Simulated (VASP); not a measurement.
HoO3:

```
Ho O
1.0
     3.40963    0.00000    0.00000
     0.00000    3.40963    0.00000
     0.00000    0.00000    4.22304
Ho O
1 3
Direct
  0.00000 0.00000 0.50000
  0.50000 0.50000 0.00000
  0.00000 0.00000 0.00000
  0.50000 0.50000 0.50000
```

The cell was generated, and may not be a known phase.

* Program: VASP 6.6.1
* Task: relaxation of cell and atoms
* Functional: PBE
* Potentials or basis: VASP PAW PBE potentials, release 64 (Ho_3, O), 4f in core
* Cutoff: 600 eV
* k mesh: 14 × 14 × 12
* Occupations: gaussian, width 0.1 eV
* Spin: no spin polarisation

At the start: pressure 1.3 GPa; volume 12.27 Å³/atom.

Task: Where does the relaxation end?

Result: Over 7 steps the energy falls by 28.1 meV/atom and the volume is 12.07 Å³/atom (-1.7 %); space group P4/mmm (No. 123, to 0.1 Å) before and after.

Step by step:
| step | energy change (eV) | largest force (eV/Å) | pressure (GPa) | volume (Å³) |
| --- | --- | --- | --- | --- |
| 1 | 0.0000 | 0.0000 | 1.28 | 49.10 |
| 2 | -0.0931 | 0.0000 | -4.13 | 49.73 |
| 3 | -0.0964 | 0.0000 | -3.60 | 49.64 |
| 4 | -0.0968 | 0.0000 | -3.39 | 49.61 |
| 5 | -0.1118 | 0.0000 | 0.87 | 47.95 |
| 6 | -0.1126 | 0.0000 | 0.08 | 48.24 |
| 7 | -0.1126 | 0.0000 | -0.02 | 48.27 |

Final structure:
```cif
data_structure
_symmetry_space_group_name_H-M 'P 1'
_symmetry_Int_Tables_number 1
_cell_length_a 3.3202
_cell_length_b 3.3202
_cell_length_c 4.3786
_cell_angle_alpha 90.000
_cell_angle_beta 90.000
_cell_angle_gamma 90.000
_cell_volume 48.27
loop_
_atom_site_label
_atom_site_type_symbol
_atom_site_fract_x
_atom_site_fract_y
_atom_site_fract_z
_atom_site_occupancy
Ho1 Ho 0.00000 0.00000 0.50000 1
O1 O 0.50000 0.50000 0.00000 1
O2 O 0.00000 0.00000 0.00000 1
O3 O 0.50000 0.50000 0.50000 1
```

Caveat: an odd number of electrons without spin polarisation forces a metal; a magnetic or distorted state may lie lower; the run has no spin polarisation.

Time and hardware: the PBE cell relaxation behind this (4 atoms in its input) took 8.3 min (wall time) on one MPI rank of Intel Xeon 6975P-C (Granite Rapids). The command was `mpirun -np 1 vasp_std > vasp.out`. The host was shared with other jobs.
